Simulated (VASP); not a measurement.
A run of VASP 6.6.1 is set up as follows.

Contents of INCAR:

```
  ALGO = Normal
  EDIFF = 1E-6
  ENCUT = 500
  GGA = PE
  GGA_COMPAT = F
  ISIF = 2
  ISMEAR = -1
  LASPH = T
  LCHARG = T
  LELF = T
  LREAL = F
  LVHAR = T
  LWAVE = F
  NBANDS = 13
  NELM = 120
  PREC = Accurate
  SIGMA = 0.05
```

File KPOINTS:

```
k-points
0
Gamma
  9 9 9
```

POSCAR

```
W
1.0
   -1.5913758777      1.5913758777      1.5913758777
    1.5913758777     -1.5913758777      1.5913758777
    1.5913758777      1.5913758777     -1.5913758777
W
1
Direct
    0.0000000000      0.0000000000      0.0000000000
```

Potentials or basis: VASP PAW PBE potentials, release 64 (W_sv).

Command:

```bash
$ cat potpaw_PBE.64/W_sv/POTCAR > POTCAR
$ mpirun -np 1 vasp_std > vasp.out
```

Problem. Estimate the pressure.

Solution. 0.5 GPa.

Problem. Estimate the band gap on the k mesh.

Solution. Zero (band 7 reaches 15.12 eV, above the bottom of band 8 at 10.00 eV).

Caveat: spin-orbit coupling is left out, which moves the levels of the heavy elements.

The PBE single point behind this needed 8.5 s of wall time on one MPI rank of Intel Xeon 8259CL. The host was shared with other jobs.
